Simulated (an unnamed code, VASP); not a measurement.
**Two plane-wave programs on Li2SiN3**

Contents of INCAR:

```
PREC = Accurate
ENCUT = 600
EDIFF = 1E-7
ISMEAR = 0
SIGMA = 0.1
LREAL = F
LASPH = T
NELM = 100
ALGO = Normal
ISIF = 3
LWAVE = F
LCHARG = F
GGA = PE
IBRION = 2
NSW = 90
EDIFFG = -0.04
```

KPOINTS

```
Automatic mesh
0
Gamma
  6 6 4
```

The input POSCAR:

```
Li2SiN3
1.0
    4.5641790100      0.0000000000      0.0000000000
   -2.2820895100      3.9526949700      0.0000000000
    0.0000000000      0.0000000000      7.1482740700
Li Si N
4 2 6
Direct
    0.6666666700      0.3333333300      0.9385907600
    0.3333333300      0.6666666700      0.0614092400
    0.3333333300      0.6666666700      0.4385907600
    0.6666666700      0.3333333300      0.5614092400
    0.0000000000      0.0000000000      0.0000000000
    0.0000000000      0.0000000000      0.5000000000
    0.1717411100      0.3434822300      0.7500000000
    0.6565177700      0.8282588900      0.7500000000
    0.1717411100      0.8282588900      0.7500000000
    0.8282588900      0.6565177700      0.2500000000
    0.3434822300      0.1717411100      0.2500000000
    0.8282588900      0.1717411100      0.2500000000
```

Input for the unnamed code:

```yaml
crystal:
  lattice:
    - [4.56417901, 0.0, 0.0]
    - [-2.28208951, 3.95269497, 0.0]
    - [0.0, 0.0, 7.14827407]
  atoms:
    - { symbol: Li, position: [0.66666667, 0.33333333, 0.93859076] }
    - { symbol: Li, position: [0.33333333, 0.66666667, 0.06140924] }
    - { symbol: Li, position: [0.33333333, 0.66666667, 0.43859076] }
    - { symbol: Li, position: [0.66666667, 0.33333333, 0.56140924] }
    - { symbol: Si, position: [0.0, 0.0, 0.0] }
    - { symbol: Si, position: [0.0, 0.0, 0.5] }
    - { symbol: "N", position: [0.17174111, 0.34348223, 0.75] }
    - { symbol: "N", position: [0.65651777, 0.82825889, 0.75] }
    - { symbol: "N", position: [0.17174111, 0.82825889, 0.75] }
    - { symbol: "N", position: [0.82825889, 0.65651777, 0.25] }
    - { symbol: "N", position: [0.34348223, 0.17174111, 0.25] }
    - { symbol: "N", position: [0.82825889, 0.17174111, 0.25] }
basis:
  ecutwfc: 420
kpoints:
  mp_grid: { grid: [6, 6, 4] }
hamiltonian:
  xc: pbe
scf:
  occupations: { method: gaussian, width: 0.1 }
  lower_state_search: "off"
output:
  forces: true
  stress: true
  eigenvalues: true
relax:
  adjacent_minimum: "off"
  f_tol: 0.04
  max_steps: 70
  cell: { stress_tol: 0.4 }
```

Change from the starting cell: species swapped into the Nb2Co3Ge type (P6_3/mmc, No. 194).

Alike in both runs: task relaxation of cell and atoms; functional PBE; k mesh 6 × 6 × 4; occupations gaussian, width 0.1 eV; no spin polarisation.

|  | VASP | unnamed code |
| --- | --- | --- |
| version | VASP 6.6.1 | unnamed code |
| potentials or method | VASP PAW PBE potentials, release 64 (Li_sv, Si, N) | scalar-relativistic, plane waves, PAW |
| plane-wave cutoff (eV) | 600 | 420 |
| valence electrons in the cell | 50 | 50 |

```tsv
	VASP	unnamed code	unnamed code less VASP
gap on the k mesh at the Fermi level, each at its own relaxed structure (eV)	none	none	-
relaxed volume (Å³/atom)	9.33	9.42	+0.089
relaxed length of the cell vector where the two differ most in proportion (Å)	4.971	4.996	+0.0254
```

A gap of «none» marks a metal or a gap that the smearing closes.

Noted on VASP's run: the cutoff is under 1.25 times that of the potentials, so the pressure is a little rough.

Time and hardware:

- unnamed code: 214 s of wall time on 1 thread of an Intel Xeon at 2.5 GHz (Skylake/Cascade Lake), started by `dft run input.yaml --threads 1 --pin off --max-ram 2560MiB --backend cpu --events-out ev --progress --plain --runs-dir out`.

Each time is that of a single run on a shared host, so it is rough. The unnamed code's time covers its whole relaxation, of 14 steps. The unnamed code was a development build. These times show the scale of the cost.
